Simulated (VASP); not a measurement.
# PtSe2 (P-3m1) in VASP: single point with PBE+D3(BJ)

Aim: the single point of PtSe2 with PBE+D3(BJ).

Program: VASP 6.6.1. These are calculated values, not measurements. Logs are shortened: lines on timing, memory, paths and dates and some standing lists are left out, and cuts for length are marked.

## Step 1: The cell of the first run

The structure is trigonal, space group P-3m1 (No. 164). Conventional cell: a = 3.717 Å, b = 3.717 Å, c = 5.820 Å, α = 90.00°, β = 90.00°, γ = 120.00°. Pt (site symmetry -3m) has 6 Se at 2.52 Å within 3.3 Å. Within 3.4 Å of Se (site symmetry 3m) lie 3 Pt at 2.52 Å and 3 Se at 3.39 Å.

## Step 2: Single point, PBE+D3(BJ)

INCAR reads:

```
PREC = Accurate
ENCUT = 500
EDIFF = 1E-6
ISMEAR = 0
SIGMA = 0.1
LREAL = False
LASPH = True
NELM = 120
ALGO = Normal
ISIF = 2
LWAVE = False
LCHARG = False
GGA = PE
IVDW = 12
NBANDS = 18
GGA_COMPAT = False
```

KPOINTS reads:

```
regular mesh
0
Gamma
  6 6 4
```

POSCAR reads:

```
PtSe2
1.0
    3.7173066100      0.0000000000      0.0000000000
   -1.8586533100      3.2192819100      0.0000000000
    0.0000000000      0.0000000000      5.8200740800
Pt Se
1 2
Direct
    0.0000000000      0.0000000000      0.0000000000
    0.6666666900      0.3333333400      0.7746118300
    0.3333333400      0.6666666900      0.2253881500
```

Potentials or basis: VASP PAW PBE potentials, release 64 (Pt, Se).

The run is started by

```
cat potpaw_PBE.64/Pt/POTCAR potpaw_PBE.64/Se/POTCAR > POTCAR
mpirun -np 1 vasp_std > vasp.out
```

OUTCAR:

```text
PREC = Accurate
   ENCUT = 500
   EDIFF = 1E-6
   ISMEAR = 0
   LREAL = False
   LASPH = True
   NELM = 120
   ISIF = 2
   GGA = PE
   IVDW = 12
 IVDW          = 12

 ion  position               nearest neighbor table
   1  0.000  0.000  0.000-   3 2.52   3 2.52   2 2.52   2 2.52   3 2.52   2 2.52
   2  0.667  0.333  0.775-   1 2.52   1 2.52   1 2.52
   3  0.333  0.667  0.225-   1 2.52   1 2.52   1 2.52

  LATTYP: Found a hexagonal cell.
 ALAT       =     3.7173066100
 C/A-ratio  =     1.5656696341

  Lattice vectors:

 A1 = (   3.7173066100,   0.0000000000,   0.0000000000)
 A2 = (  -1.8586533100,   3.2192819100,   0.0000000000)
 A3 = (   0.0000000000,   0.0000000000,   5.8200740800)

Analysis of symmetry for initial positions (statically):
=====================================================================
 Subroutine PRICEL returns:
 Original cell was already a primitive cell.

 Routine SETGRP: Setting up the symmetry group for a
 hexagonal supercell.

 Subroutine GETGRP returns: Found 12 space group operations
 (whereof 12 operations were pure point group operations)
 out of a pool of 24 trial point group operations.

The static configuration has the point symmetry D_3d.

Analysis of symmetry for dynamics (positions and initial velocities):
=====================================================================
 Subroutine PRICEL returns:
 Original cell was already a primitive cell.

 Routine SETGRP: Setting up the symmetry group for a
 hexagonal supercell.

 Subroutine GETGRP returns: Found 12 space group operations
 (whereof 12 operations were pure point group operations)
 out of a pool of 24 trial point group operations.

The dynamic configuration has the point symmetry D_3d.

 Subroutine INISYM returns: Found 12 space group operations
 (whereof 12 operations are pure point group operations),
 and found     1 'primitive' translations

----------------------------------------------------------------------------------------

                                     Primitive cell

  volume of cell :      69.6492

  direct lattice vectors                    reciprocal lattice vectors
     3.717306610  0.000000000  0.000000000     0.269011977  0.155314140  0.000000000
    -1.858653310  3.219281910  0.000000000     0.000000000  0.310628279  0.000000000
     0.000000000  0.000000000  5.820074080     0.000000000  0.000000000  0.171819119

  length of vectors
     3.717306610  3.717306571  5.820074080     0.310628276  0.310628279  0.171819119

  position of ions in fractional coordinates (direct lattice)
     0.000000000  0.000000000  0.000000000
     0.666666690  0.333333340  0.774611830
     0.333333340  0.666666690  0.225388150

  ion indices of the primitive-cell ions
   primitive index   ion index
                 1           1
                 2           2
                 3           3

----------------------------------------------------------------------------------------

 KPOINTS: regular mesh

Automatic generation of k-mesh.
 Grid dimensions read from file:
 generate k-points for:    6    6    4

 Generating k-lattice:

  Cartesian coordinates                     Fractional coordinates (reciprocal lattice)
     0.044835329  0.025885690  0.000000000     0.166666667  0.000000000  0.000000000
     0.000000000  0.051771380  0.000000000     0.000000000  0.166666667  0.000000000
     0.000000000  0.000000000  0.042954780     0.000000000  0.000000000  0.250000000

  Length of vectors
     0.051771379  0.051771380  0.042954780

  Shift w.r.t. Gamma in fractional coordinates (k-lattice)
     0.000000000  0.000000000  0.000000000

 Subroutine IBZKPT returns following result:
 ===========================================

 Found     24 irreducible k-points:

 Following reciprocal coordinates:
            Coordinates               Weight
  0.000000  0.000000  0.000000      1.000000
  0.166667  0.000000  0.000000      6.000000
  0.333333 -0.000000  0.000000      6.000000
  0.500000  0.000000  0.000000      3.000000
  0.166667  0.166667  0.000000      6.000000
  0.333333  0.166667  0.000000     12.000000
[... 16 lines left out ...]
  0.333333  0.166667  0.500000     12.000000
  0.333333  0.333333  0.500000      2.000000
   k-points           NKPTS =     24   k-points in BZ     NKDIM =     24   number of bands    NBANDS=     18
   number of dos      NEDOS =    301   number of ions     NIONS =      3
   total plane-waves  NPLWV =  32928
   dimension x,y,z NGX =    28 NGY =   28 NGZ =   42
   dimension x,y,z NGXF=    56 NGYF=   56 NGZF=   84
   ions per type =               1   2
   NGX,Y,Z   is equivalent  to a cutoff of  12.52, 12.52, 12.00 a.u.
   NGXF,Y,Z  is equivalent  to a cutoff of  25.04, 25.04, 23.99 a.u.
 SYSTEM =  unknown system
   PREC   = accura    normal or accurate (medium, high low for compatibility)
   ISTART =      0    job   : 0-new  1-cont  2-samecut
   ICHARG =      2    charge: 1-file 2-atom 10-const
   ISPIN  =      1    spin polarized calculation?
   LNONCOLLINEAR =      F non collinear calculations
   LSORBIT =      F    spin-orbit coupling
   LASPH  =      T    aspherical Exc in radial PAW
   ENCUT  =  500.0 eV  36.75 Ry    6.06 a.u.   6.78  6.78 10.61*2*pi/ulx,y,z
   NELM   =    120;   NELMIN=  2; NELMDL= -5     # of ELM steps
   EDIFF  = 0.1E-05   stopping-criterion for ELM
   LREAL  =      F    real-space projection
   EDIFFG = 0.1E-04   stopping-criterion for IOM
   NSW    =      0    number of steps for IOM
   IBRION =     -1    ionic relax: 0-MD 1-quasi-New 2-CG
   NFREE  =      0    steps in history (QN), initial steepest desc. (CG)
   ISIF   =      2    stress and relaxation
   ISYM   =      2    0-nonsym 1-usesym 2-fastsym
   POTIM  = 0.5000    time-step for ionic-motion
   TEBEG  =    0.0;   TEEND  =   0.0 temperature during run
   PSTRESS=    0.0 pullay stress
   NELECT =      22.0000    total number of electrons
   NUPDOWN=      -1.0000    fix difference up-down
   EMIN   =  10.00;   EMAX   =-10.00  energy-range for DOS
   EFERMI =   0.00;   METHOD = LEGACY
   ISMEAR =     0;   SIGMA  =   0.10  broadening in eV -4-tet -1-fermi 0-gaus
   EFERMI_NEDOS =   21; number of points for ismear=-14 and -15
   IALGO  =     38    algorithm
   IMIX   =      4    mixing-type and parameters
     AMIX     =   0.40;   BMIX     =  1.00
     AMIX_MAG =   1.60;   BMIX_MAG =  1.00
  volume/ion in A,a.u.               =      23.22       156.67
  Fermi-wavevector in a.u.,A,eV,Ry     =   1.114920  2.106894 16.912680  1.243047
  Thomas-Fermi vector in A             =   2.251520
   LORBIT       =      0    0 simple, 1 ext, 2 COOP (PROOUT), +10 PAW based schemes
   GGA     = PE    functional components
   LHFCALC =     F    Hartree Fock is set to
   AEXX    =    0.0000 exact exchange contribution
   IVDW    =    12    specifies the selected vdW correction
   LEPSILON=     F    determine dielectric tensor
   LRPA    =     F    only Hartree local field effects (RPA)
 non-spin polarized calculation
 Gauss-broadening in eV      SIGMA  =   0.10
  energy-cutoff  :      500.00
  volume of cell :       69.65
 maximum number of plane-waves:      1794
 NGX is ok and might be reduce to    28

 number of electron      22.0000002 magnetization

 Free energy of the ion-electron system (eV)
  ---------------------------------------------------
  ext. energy  EPLUGINS =         0.00000000
  ---------------------------------------------------
  free energy    TOTEN  =       -14.28050027 eV

  energy without entropy =      -14.28050026  energy(sigma->0) =      -14.28050027

 E-fermi :   4.9301     XC(G=0):  -9.7939

 val. band max:        4.5744176647   @ k =   0.0000   0.0000   0.0000
 cond. band min:       5.3117234189   @ k =   0.3333   0.3333   0.0000
 fundamental gap:      0.7373057542
 Fermi energy:         4.9300749664

 k-point     1 :       0.0000    0.0000    0.0000
  band No.  band energies     occupation
      1     -10.1408      2.00000
      2      -8.0855      2.00000
      3      -1.5556      2.00000
      4      -1.1171      2.00000
      5      -1.1171      2.00000
      6       1.1406      2.00000
[... 10 lines left out ...]
     17      12.4649      0.00000
     18      15.1941      0.00000

 k-point     2 :       0.1667    0.0000    0.0000
  band No.  band energies     occupation
      1      -9.8484      2.00000
      2      -8.1329      2.00000
      3      -1.2481      2.00000
      4      -1.0314      2.00000
      5      -0.9476      2.00000
      6       0.6549      2.00000
[... 10 lines left out ...]
     17      13.3993      0.00000
     18      14.0560      0.00000

 k-point     3 :       0.3333   -0.0000    0.0000
  band No.  band energies     occupation
      1      -9.1318      2.00000
      2      -8.2550      2.00000
      3      -1.3436      2.00000
      4      -0.6848      2.00000
      5      -0.4381      2.00000
      6      -0.1418      2.00000
[... 10 lines left out ...]
     17      13.3753      0.00000
     18      14.1137      0.00000

 k-point     4 :       0.5000    0.0000    0.0000
  band No.  band energies     occupation
      1      -8.5599      2.00000
      2      -8.4446      2.00000
      3      -2.0837      2.00000
      4      -0.6382      2.00000
      5      -0.0354      2.00000
      6       0.4822      2.00000
[... 375 lines left out ...]
      4      -0.9388      2.00000
      5      -0.3836      2.00000
      6       0.3876      2.00000
[... 10 lines left out ...]
     17      13.2114      0.00000
     18      13.2451      0.00000

 k-point    23 :       0.3333    0.1667    0.5000
  band No.  band energies     occupation
      1      -8.6048      2.00000
      2      -8.3897      2.00000
      3      -1.7276      2.00000
      4      -0.9085      2.00000
      5      -0.2684      2.00000
      6       0.4492      2.00000
[... 10 lines left out ...]
     17      12.9759      0.00000
     18      14.2459      0.00000

 k-point    24 :       0.3333    0.3333    0.5000
  band No.  band energies     occupation
      1      -8.3862      2.00000
      2      -8.3862      2.00000
      3      -1.1988      2.00000
      4      -0.9692      2.00000
      5      -0.9692      2.00000
      6       0.5738      2.00000
[... 10 lines left out ...]
     17      12.3782      0.00000
     18      15.0442      0.00000

------------------------ aborting loop because EDIFF is reached ----------------------------------------

 Edisp (eV)   -1.23843

 E8    (eV) :    -0.5308

  FORCE on cell =-STRESS in cart. coord.  units (eV):
  Direction    XX          YY          ZZ          XY          YZ          ZX
  --------------------------------------------------------------------------------------
  -------------------------------------------------------------------------------------
  Total      -0.01901    -0.01901    -0.65632     0.00000     0.00000     0.00000
  in kB      -0.43729    -0.43729   -15.09766     0.00000     0.00000     0.00000
  external pressure =       -5.32 kB  Pullay stress =        0.00 kB

 VOLUME and BASIS-vectors are now :
 -----------------------------------------------------------------------------
  energy-cutoff  :      500.00
  volume of cell :       69.65
      direct lattice vectors                 reciprocal lattice vectors
     3.717306610  0.000000000  0.000000000     0.269011977  0.155314140  0.000000000
    -1.858653310  3.219281910  0.000000000     0.000000000  0.310628279  0.000000000
     0.000000000  0.000000000  5.820074080     0.000000000  0.000000000  0.171819119

 POSITION                                       TOTAL-FORCE (eV/Angst)
 -----------------------------------------------------------------------------------
      0.00000      0.00000      0.00000         0.000000      0.000000      0.000000
      1.85865      1.07309      4.50830        -0.000000      0.000000     -0.160463
     -0.00000      2.14619      1.31178         0.000000      0.000000      0.160463
 -----------------------------------------------------------------------------------
    total drift:                               -0.000018     -0.000031      0.000044

  FREE ENERGIE OF THE ION-ELECTRON SYSTEM (eV)
  ---------------------------------------------------
  free  energy   TOTEN  =       -15.5189276380 eV

  energy  without entropy=      -15.5189276354  energy(sigma->0) =      -15.51892764
```

Wall time 18 s (1 thread of Intel Xeon 8481C, shared host); peak memory 0.2 GiB.

What came out:

```
Free energy                : -15.5189 eV
Pressure                   : -0.5 GPa
Largest force              : 0.160 eV/Å
Band gap on the k mesh     : 0.74 eV (least direct gap 1.19 eV)
Dispersion energy per atom : -0.413 eV
```

Forces on the atoms (eV/Å):
```
Pt   0.000  0.000  0.000
Se   0.000  0.000 -0.160
Se   0.000  0.000  0.160
```

Caveat: spin-orbit coupling is left out, which moves the levels of the heavy elements.
